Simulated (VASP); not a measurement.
# Na3Re2Te2 (R-3m) in VASP: notebook, part 2 of 2

VASP 6.6.1.

**3. Single point, PBE**

This run uses another cell than the first one, of 22.52 Å³/atom.

INCAR

```
PREC = Accurate ; ENCUT = 600
EDIFF = 1E-6 ; ISMEAR = 0
SIGMA = 0.2 ; LREAL = False
LASPH = True ; NELM = 120
ALGO = Normal ; ISIF = 2
LWAVE = False ; LCHARG = True
GGA = PE ; LELF = True
LVHAR = True ; NBANDS = 32
GGA_COMPAT = False
```

KPOINTS

```
regular mesh
0
Gamma
  4 4 4
```

POSCAR

```
Na3Re2Te2
1.0
    2.8925193974      1.6699968527      5.4388643780
   -2.8925193974      1.6699968527      5.4388643780
    0.0000000000     -3.3399937054      5.4388643780
Na Re Te
3 2 2
Direct
    0.0000000000      0.0000000000      0.5000000000
    0.5000000000      0.0000000000      0.0000000000
    0.0000000000      0.5000000000      0.0000000000
    0.5000000000      0.5000000000      0.5000000000
    0.0000000000      0.0000000000      0.0000000000
    0.3443839906      0.3443839906      0.3443839906
    0.6556160094      0.6556160094      0.6556160094
```

Potentials or basis: VASP PAW PBE potentials, release 64 (Na_pv, Re, Te).

Started as:

```sh
> cat potpaw_PBE.64/Na_pv/POTCAR potpaw_PBE.64/Re/POTCAR potpaw_PBE.64/Te/POTCAR > POTCAR
> mpirun -np 1 vasp_std > vasp.out
```

OUTCAR:

```text
PREC = Accurate
   ENCUT = 600
   EDIFF = 1E-6
   ISMEAR = 0
   LREAL = False
   LASPH = True
   NELM = 120
   ISIF = 2
   GGA = PE

 ion  position               nearest neighbor table
   1  0.000  0.000  0.500-   4 2.89   4 2.89
   2  0.500  0.000  0.000-   4 2.89   4 2.89
   3  0.000  0.500  0.000-   4 2.89   4 2.89
   4  0.500  0.500  0.500-   6 2.54   7 2.54   2 2.89   3 2.89   2 2.89   3 2.89   1 2.89   1 2.89

   5  0.000  0.000  0.000-   7 3.34   6 3.34   7 3.34   7 3.34   6 3.34   6 3.34
   6  0.344  0.344  0.344-   4 2.54   5 3.34   5 3.34   5 3.34   7 3.36   7 3.36   7 3.36
   7  0.656  0.656  0.656-   4 2.54   5 3.34   5 3.34   5 3.34   6 3.36   6 3.36   6 3.36

  LATTYP: Found a trigonal (rhomboedric) cell.
 ALAT       =     6.3825389677
 COS(alpha) =     0.5892329437

  Lattice vectors:

 A1 = (   2.8925193974,   1.6699968527,   5.4388643780)
 A2 = (  -2.8925193974,   1.6699968527,   5.4388643780)
 A3 = (   0.0000000000,  -3.3399937054,   5.4388643780)

Analysis of symmetry for initial positions (statically):
=====================================================================
 Subroutine PRICEL returns:
 Original cell was already a primitive cell.

 Routine SETGRP: Setting up the symmetry group for a
 trigonal (rhombohedral) supercell.

 Subroutine GETGRP returns: Found 12 space group operations
 (whereof 12 operations were pure point group operations)
 out of a pool of 12 trial point group operations.

The static configuration has the point symmetry D_3d.

Analysis of symmetry for dynamics (positions and initial velocities):
=====================================================================
 Subroutine PRICEL returns:
 Original cell was already a primitive cell.

 Routine SETGRP: Setting up the symmetry group for a
 trigonal (rhombohedral) supercell.

 Subroutine GETGRP returns: Found 12 space group operations
 (whereof 12 operations were pure point group operations)
 out of a pool of 12 trial point group operations.

The dynamic configuration has the point symmetry D_3d.

 Subroutine INISYM returns: Found 12 space group operations
 (whereof 12 operations are pure point group operations),
 and found     1 'primitive' translations

----------------------------------------------------------------------------------------

                                     Primitive cell

  volume of cell :     157.6346

  direct lattice vectors                    reciprocal lattice vectors
     2.892519397  1.669996853  5.438864378     0.172859688  0.099800587  0.061287304
    -2.892519397  1.669996853  5.438864378    -0.172859688  0.099800587  0.061287304
     0.000000000 -3.339993705  5.438864378     0.000000000 -0.199601175  0.061287304

  length of vectors
     6.382538968  6.382538968  6.382538968     0.208798378  0.208798378  0.208798378

  position of ions in fractional coordinates (direct lattice)
     1.000000000  1.000000000  0.500000000
     0.500000000  0.000000000  1.000000000
     0.000000000  0.500000000  1.000000000
     0.500000000  0.500000000  0.500000000
     0.000000000  0.000000000  0.000000000
     0.344383991  0.344383991  0.344383991
[... 44 lines left out ...]
  0.500000  0.250000  0.000000     12.000000
 -0.250000  0.250000  0.000000      6.000000
  0.500000  0.500000  0.000000      3.000000
  0.250000  0.250000  0.250000      2.000000
  0.500000  0.250000  0.250000      6.000000
 -0.250000  0.250000  0.250000      6.000000
  0.500000  0.500000  0.250000      6.000000
 -0.250000  0.500000  0.250000      6.000000
  0.500000  0.500000  0.500000      1.000000
   k-points           NKPTS =     13   k-points in BZ     NKDIM =     13   number of bands    NBANDS=     32
   number of dos      NEDOS =    301   number of ions     NIONS =      7
   total plane-waves  NPLWV = 157464
   dimension x,y,z NGX =    54 NGY =   54 NGZ =   54
   dimension x,y,z NGXF=   108 NGYF=  108 NGZF=  108
   ions per type =               3   2   2
   NGX,Y,Z   is equivalent  to a cutoff of  14.07, 14.07, 14.07 a.u.
   NGXF,Y,Z  is equivalent  to a cutoff of  28.13, 28.13, 28.13 a.u.
 SYSTEM =  unknown system
   PREC   = accura    normal or accurate (medium, high low for compatibility)
   ISTART =      0    job   : 0-new  1-cont  2-samecut
   ICHARG =      2    charge: 1-file 2-atom 10-const
   ISPIN  =      1    spin polarized calculation?
   LNONCOLLINEAR =      F non collinear calculations
   LSORBIT =      F    spin-orbit coupling
   LASPH  =      T    aspherical Exc in radial PAW
   ENCUT  =  600.0 eV  44.10 Ry    6.64 a.u.  12.75 12.75 12.75*2*pi/ulx,y,z
   NELM   =    120;   NELMIN=  2; NELMDL= -5     # of ELM steps
   EDIFF  = 0.1E-05   stopping-criterion for ELM
   LREAL  =      F    real-space projection
   EDIFFG = 0.1E-04   stopping-criterion for IOM
   NSW    =      0    number of steps for IOM
   IBRION =     -1    ionic relax: 0-MD 1-quasi-New 2-CG
   NFREE  =      0    steps in history (QN), initial steepest desc. (CG)
   ISIF   =      2    stress and relaxation
   ISYM   =      2    0-nonsym 1-usesym 2-fastsym
   POTIM  = 0.5000    time-step for ionic-motion
   TEBEG  =    0.0;   TEEND  =   0.0 temperature during run
   PSTRESS=    0.0 pullay stress
   NELECT =      47.0000    total number of electrons
   NUPDOWN=      -1.0000    fix difference up-down
   EMIN   =  10.00;   EMAX   =-10.00  energy-range for DOS
   EFERMI =   0.00;   METHOD = LEGACY
   ISMEAR =     0;   SIGMA  =   0.20  broadening in eV -4-tet -1-fermi 0-gaus
   EFERMI_NEDOS =   21; number of points for ismear=-14 and -15
   IALGO  =     38    algorithm
   IMIX   =      4    mixing-type and parameters
     AMIX     =   0.40;   BMIX     =  1.00
     AMIX_MAG =   1.60;   BMIX_MAG =  1.00
  volume/ion in A,a.u.               =      22.52       151.97
  Fermi-wavevector in a.u.,A,eV,Ry     =   1.093680  2.066756 16.274421  1.196136
  Thomas-Fermi vector in A             =   2.229970
   LORBIT       =      0    0 simple, 1 ext, 2 COOP (PROOUT), +10 PAW based schemes
   GGA     = PE    functional components
   LHFCALC =     F    Hartree Fock is set to
   AEXX    =    0.0000 exact exchange contribution
   IVDW    =     0    specifies the selected vdW correction
   LEPSILON=     F    determine dielectric tensor
   LRPA    =     F    only Hartree local field effects (RPA)
 non-spin polarized calculation
 Gauss-broadening in eV      SIGMA  =   0.20
  energy-cutoff  :      600.00
  volume of cell :      157.63
 maximum number of plane-waves:      5282
 NGX is ok and might be reduce to    54

 number of electron      47.0000000 magnetization

 Free energy of the ion-electron system (eV)
  ---------------------------------------------------
  ext. energy  EPLUGINS =         0.00000000
  ---------------------------------------------------
  free energy    TOTEN  =       -26.65225476 eV

  energy without entropy =      -26.46594772  energy(sigma->0) =      -26.55910124

 E-fermi :   4.7104     XC(G=0):  -9.8511

 val. band max:        4.6921289766   @ k =   0.5000   0.2500   0.0000
 cond. band min:       4.7329517116   @ k =   0.5000   0.5000   0.5000
 fundamental gap:      0.0408227350
 Fermi energy:         4.7104494548

 k-point     1 :       0.0000    0.0000    0.0000
  band No.  band energies     occupation
      1     -19.3156      2.00000
      2     -19.1472      2.00000
      3     -19.1472      2.00000
      4     -19.0499      2.00000
      5     -19.0314      2.00000
      6     -19.0314      2.00000
[... 444 lines left out ...]
     31       8.6769      0.00000
     32       8.9338      0.00000

------------------------ aborting loop because EDIFF is reached ----------------------------------------

  FORCE on cell =-STRESS in cart. coord.  units (eV):
  Direction    XX          YY          ZZ          XY          YZ          ZX
  --------------------------------------------------------------------------------------
  -------------------------------------------------------------------------------------
  Total       -0.0036980     -0.0036980      0.0437344      0.0000000     -0.0000000      0.0000000
  in kB       -0.0375856     -0.0375856      0.4445109      0.0000000     -0.0000000      0.0000000
  external PRESSURE =       0.1231133 kB  Pullay stress =       0.0000000 kB

 VOLUME and BASIS-vectors are now :
 -----------------------------------------------------------------------------
  energy-cutoff  :      600.00
  volume of cell :      157.63
      direct lattice vectors                 reciprocal lattice vectors
     2.892519397  1.669996853  5.438864378     0.172859688  0.099800587  0.061287304
    -2.892519397  1.669996853  5.438864378    -0.172859688  0.099800587  0.061287304
     0.000000000 -3.339993705  5.438864378     0.000000000 -0.199601175  0.061287304

 POSITION                                       TOTAL-FORCE (eV/Angst)
 -----------------------------------------------------------------------------------
      0.00000     -1.67000      2.71943        -0.000000     -0.000000      0.000000
      1.44626      0.83500      2.71943         0.000000     -0.000000      0.000000
     -1.44626      0.83500      2.71943         0.000000     -0.000000      0.000000
      0.00000      0.00000      8.15830        -0.000000     -0.000000      0.000000
      0.00000      0.00000      0.00000         0.000000     -0.000000      0.000000
      0.00000      0.00000      5.61917         0.000000      0.000000      0.058312
      0.00000      0.00000     10.69742         0.000000     -0.000000     -0.058312
 -----------------------------------------------------------------------------------
    total drift:                                0.000000     -0.000000      0.000000

  FREE ENERGIE OF THE ION-ELECTRON SYSTEM (eV)
  ---------------------------------------------------
  free  energy   TOTEN  =       -26.6522547618 eV

  energy  without entropy=      -26.4659477158  energy(sigma->0) =      -26.55910124
```

It took 4.2 min on 1 thread of Intel Xeon 8481C, shared host; peak memory 0.43 GiB.

Results:

* Free energy: -26.6523 eV
* Pressure: 0.0 GPa
* Largest force: 0.058 eV/Å
* Band gap on the k mesh: zero (an odd number of electrons rules out a gap without spin polarisation)

Forces on the atoms (eV/Å):
```
Na   0.000  0.000  0.000
Na   0.000  0.000  0.000
Na   0.000  0.000  0.000
Re   0.000  0.000  0.000
Re   0.000  0.000  0.000
Te   0.000  0.000  0.058
Te   0.000  0.000 -0.058
```

Caveat: spin-orbit coupling is left out, which moves the levels of the heavy elements.

The gap in the log of VASP goes by the Fermi energy; the results here count the filled bands.